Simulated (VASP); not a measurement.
# Mn (Im-3m) in VASP: single point with PBE

Aim: the single point of Mn with PBE.

Program: VASP 6.6.1. These are calculated values, not measurements. Logs are shortened: lines on timing, memory, paths and dates and some standing lists are left out, and cuts for length are marked.

**1. The cell of the first run**

Symmetry: Im-3m, No. 229, cubic system. The conventional cell has a = 2.784 Å, b = 2.784 Å, c = 2.784 Å, α = 90.00°, β = 90.00°, γ = 90.00°. Within 3.2 Å of Mn (site symmetry m-3m) lie 14 Mn at 2.41 to 2.78 Å.

**2. Single point, PBE**

File INCAR:

```
ALGO = Normal ; EDIFF = 1E-6
ENCUT = 500 ; GGA = PE
GGA_COMPAT = False ; ISIF = 2
ISMEAR = -1 ; LASPH = True
LCHARG = False ; LREAL = False
LWAVE = False ; NBANDS = 12
NELM = 120 ; PREC = Accurate
SIGMA = 0.1
```

File KPOINTS:

```
k-points
0
Gamma
  4 4 4
```

File POSCAR:

```
Mn
1.0
    1.3919029982      1.3919029982      1.3919029982
   -1.3919029982      1.3919029982      1.3919029982
   -1.3919029982     -1.3919029982      1.3919029982
Mn
1
Direct
    0.0000000000      0.0000000000      0.0000000000
```

Potentials or basis: VASP PAW PBE potentials, release 64 (Mn_pv).

On the command line:

```
$ cat potpaw_PBE.64/Mn_pv/POTCAR > POTCAR
$ mpirun -np 1 vasp_std > vasp.out
```

OUTCAR:

```text
EDIFF = 1E-6
   ENCUT = 500
   GGA = PE
   ISIF = 2
   ISMEAR = -1
   LASPH = True
   LREAL = False
   NELM = 120
   PREC = Accurate

 ion  position               nearest neighbor table
   1  0.000  0.000  0.000-

  LATTYP: Found a body centered cubic cell.
 ALAT       =     2.7838059964

  Lattice vectors:

 A1 = (   1.3919029982,  -1.3919029982,  -1.3919029982)
 A2 = (   1.3919029982,   1.3919029982,   1.3919029982)
 A3 = (  -1.3919029982,  -1.3919029982,   1.3919029982)

Analysis of symmetry for initial positions (statically):
=====================================================================
 Subroutine PRICEL returns:
 Original cell was already a primitive cell.

 Routine SETGRP: Setting up the symmetry group for a
 body centered cubic supercell.

 Subroutine GETGRP returns: Found 48 space group operations
 (whereof 48 operations were pure point group operations)
 out of a pool of 48 trial point group operations.

The static configuration has the point symmetry O_h .

Analysis of symmetry for dynamics (positions and initial velocities):
=====================================================================
 Subroutine PRICEL returns:
 Original cell was already a primitive cell.

 Routine SETGRP: Setting up the symmetry group for a
 body centered cubic supercell.

 Subroutine GETGRP returns: Found 48 space group operations
 (whereof 48 operations were pure point group operations)
 out of a pool of 48 trial point group operations.

The dynamic configuration has the point symmetry O_h .

 Subroutine INISYM returns: Found 48 space group operations
 (whereof 48 operations are pure point group operations),
 and found     1 'primitive' translations

----------------------------------------------------------------------------------------

                                     Primitive cell

  volume of cell :      10.7867

  direct lattice vectors                    reciprocal lattice vectors
     1.391902998  1.391902998  1.391902998     0.359220435  0.000000000  0.359220435
    -1.391902998  1.391902998  1.391902998    -0.359220435  0.359220435  0.000000000
    -1.391902998 -1.391902998  1.391902998     0.000000000 -0.359220435  0.359220435

  length of vectors
     2.410846712  2.410846712  2.410846712     0.508014411  0.508014411  0.508014411

  position of ions in fractional coordinates (direct lattice)
     0.000000000  0.000000000  0.000000000

  ion indices of the primitive-cell ions
   primitive index   ion index
                 1           1

----------------------------------------------------------------------------------------

[... 63 lines left out ...]
   NELECT =      13.0000    total number of electrons
   NUPDOWN=      -1.0000    fix difference up-down
   EMIN   =  10.00;   EMAX   =-10.00  energy-range for DOS
   EFERMI =   0.00;   METHOD = LEGACY
   ISMEAR =    -1;   SIGMA  =   0.10  broadening in eV -4-tet -1-fermi 0-gaus
   EFERMI_NEDOS =   21; number of points for ismear=-14 and -15
   IALGO  =     38    algorithm
   IMIX   =      4    mixing-type and parameters
     AMIX     =   0.40;   BMIX     =  1.00
     AMIX_MAG =   1.60;   BMIX_MAG =  1.00
  volume/ion in A,a.u.               =      10.79        72.79
  Fermi-wavevector in a.u.,A,eV,Ry     =   1.742183  3.292248 41.296401  3.035200
  Thomas-Fermi vector in A             =   2.814497
   LORBIT       =      0    0 simple, 1 ext, 2 COOP (PROOUT), +10 PAW based schemes
   GGA     = PE    functional components
   LHFCALC =     F    Hartree Fock is set to
   AEXX    =    0.0000 exact exchange contribution
   IVDW    =     0    specifies the selected vdW correction
   LEPSILON=     F    determine dielectric tensor
   LRPA    =     F    only Hartree local field effects (RPA)
 non-spin polarized calculation
  energy-cutoff  :      500.00
  volume of cell :       10.79
 maximum number of plane-waves:       279
 NGX is ok and might be reduce to    18
   NGX =  9   NGY =  9   NGZ =  9

 number of electron      13.0000001 magnetization

 Free energy of the ion-electron system (eV)
  ---------------------------------------------------
  ext. energy  EPLUGINS =         0.00000000
  ---------------------------------------------------
  free energy    TOTEN  =        -8.76089330 eV

  energy without entropy =       -8.64938046  energy(sigma->0) =       -8.70513688

 E-fermi :  10.9720     XC(G=0): -13.9744

 val. band max:       10.9571960438   @ k =   0.2500   0.0000   0.0000
 cond. band min:      11.0090211699   @ k =   0.2500   0.0000   0.0000
 fundamental gap:      0.0518251261
 Fermi energy:        10.9720094549

 k-point     1 :       0.0000    0.0000    0.0000
  band No.  band energies     occupation
      1     -36.9850      2.00000
      2     -36.9850      2.00000
      3     -36.9850      2.00000
      4       2.1618      2.00000
      5       9.3761      2.00000
      6       9.3761      2.00000
      7       9.3761      2.00000
      8      11.3145      0.06304
      9      11.3145      0.06303
     10      34.4695      0.00000
     11      34.4695      0.00000
     12      34.4695      0.00000
[... 91 lines left out ...]
 k-point     8 :       0.5000    0.5000    0.5000
  band No.  band energies     occupation
      1     -37.5154      2.00000
      2     -37.5153      2.00000
      3     -37.5153      2.00000
      4       6.1150      2.00000
      5       6.1150      2.00000
      6      12.5546      0.00000
      7      12.5546      0.00000
      8      12.5546      0.00000
      9      21.3913      0.00000
     10      21.3913      0.00000
     11      21.3913      0.00000
     12      28.0851      0.00000

------------------------ aborting loop because EDIFF is reached ----------------------------------------

  FORCE on cell =-STRESS in cart. coord.  units (eV):
  Direction    XX          YY          ZZ          XY          YZ          ZX
  --------------------------------------------------------------------------------------
  -------------------------------------------------------------------------------------
  Total        0.1789473      0.1789473      0.1789473     -0.0000000      0.0000000      0.0000000
  in kB       26.5796297     26.5796297     26.5796297     -0.0000000      0.0000000      0.0000000
  external PRESSURE =      26.5796297 kB  Pullay stress =       0.0000000 kB

 VOLUME and BASIS-vectors are now :
 -----------------------------------------------------------------------------
  energy-cutoff  :      500.00
  volume of cell :       10.79
      direct lattice vectors                 reciprocal lattice vectors
     1.391902998  1.391902998  1.391902998     0.359220435  0.000000000  0.359220435
    -1.391902998  1.391902998  1.391902998    -0.359220435  0.359220435  0.000000000
    -1.391902998 -1.391902998  1.391902998     0.000000000 -0.359220435  0.359220435

 POSITION                                       TOTAL-FORCE (eV/Angst)
 -----------------------------------------------------------------------------------
      0.00000      0.00000      0.00000        -0.000000      0.000000      0.000000
 -----------------------------------------------------------------------------------
    total drift:                               -0.000000      0.000000      0.000000

  FREE ENERGIE OF THE ION-ELECTRON SYSTEM (eV)
  ---------------------------------------------------
  free  energy   TOTEN  =        -8.7608933027 eV

  energy  without entropy=       -8.6493804631  energy(sigma->0) =       -8.70513688
```

stdout:

```text
POSCAR found type information on POSCAR Mn
 POSCAR found :  1 types and       1 ions
 scaLAPACK will be used
 LDA part: xc-table for (Slater+PW92), standard interpolation
 POSCAR, INCAR and KPOINTS ok, starting setup
 FFT: planning ... GRIDC
 FFT: planning ... GRID_SOFT
 FFT: planning ... GRID
 WAVECAR not read
 entering main loop
```

Wall time 2.6 s (1 thread of Intel Xeon 6975P-C, shared host); peak memory 0.11 GiB.

What came out:

```yaml
Free_energy: -8.7609 eV
Pressure: 2.7 GPa
```

Levels at points of the mesh, in eV from the Fermi level:
```csv
k point,band 3,band 4,band 5,band 6,band 7,band 8,band 9,band 10
"(0.00, 0.00, 0.00)",-47.96,-8.81,-1.60,-1.60,-1.60,0.34,0.34,23.50
"(0.50, 0.00, 0.00)",-47.96,-5.03,-3.07,0.34,0.47,0.65,1.95,9.19
"(0.50, 0.50, 0.50)",-48.49,-4.86,-4.86,1.58,1.58,1.58,10.42,10.42
```

Caveat: the k points lie up to 0.80 Å⁻¹ apart; the run has no spin polarisation. Spin polarisation is off, so any magnetic state and its effect on volume and gap are missing.
